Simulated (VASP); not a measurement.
# La2SnO5: single point with PBE

La2SnO5:

```
CELL_PARAMETERS angstrom
7.66877 0.00000 0.00000
-3.83439 6.64135 0.00000
0.00000 0.00000 4.41095
ATOMIC_POSITIONS crystal
La 0.33333 0.66667 0.50000
La 0.66667 0.33333 0.50000
Sn 0.00000 0.00000 0.00000
O 0.33333 0.66667 0.00000
O 0.66667 0.33333 0.00000
O 0.50000 0.00000 0.50000
O 0.00000 0.50000 0.50000
O 0.50000 0.50000 0.50000
```

The cell was generated, and may not be a known phase.

```
Program                : VASP 6.6.1
Task                   : single point
Functional             : PBE
Potentials or basis    : VASP PAW PBE potentials, release 64 (La, Sn_d, O)
Cutoff                 : 600 eV
k mesh                 : 2 × 2 × 3
Occupations            : gaussian, width 0.15 eV
Spin                   : no spin polarisation
Dipole correction      : no
Further INCAR settings : ALGO = Normal; EDIFF = 1e-06; NBANDS = 43
```

```
Pressure               : 0.3 GPa
Band gap on the k mesh : zero (bands 33 and 34 overlap by 0.55 eV)
```

Stress tensor (GPa, compression positive):
```
 0.56  0.00  0.00
 0.00  0.56  0.00
 0.00  0.00 -0.15
```

Levels at points of the mesh, in eV from the Fermi level:
```tsv
k point	band 30	band 31	band 32	band 33	band 34	band 35
(0.00, 0.00, 0.00)	-0.63	0.04	0.04	0.45	0.70	0.77
(0.50, 0.00, 0.00)	-0.58	-0.57	-0.06	0.18	0.51	0.56
```

Wall time 2.3 min on 1 thread of Intel Xeon 8481C, with other jobs on the host, peak memory 0.38 GiB.

Caveat: the k points lie up to 0.47 Å⁻¹ apart, too coarse for converged energies and pressures of a metal; spin-orbit coupling is left out, which moves the levels of the heavy elements.
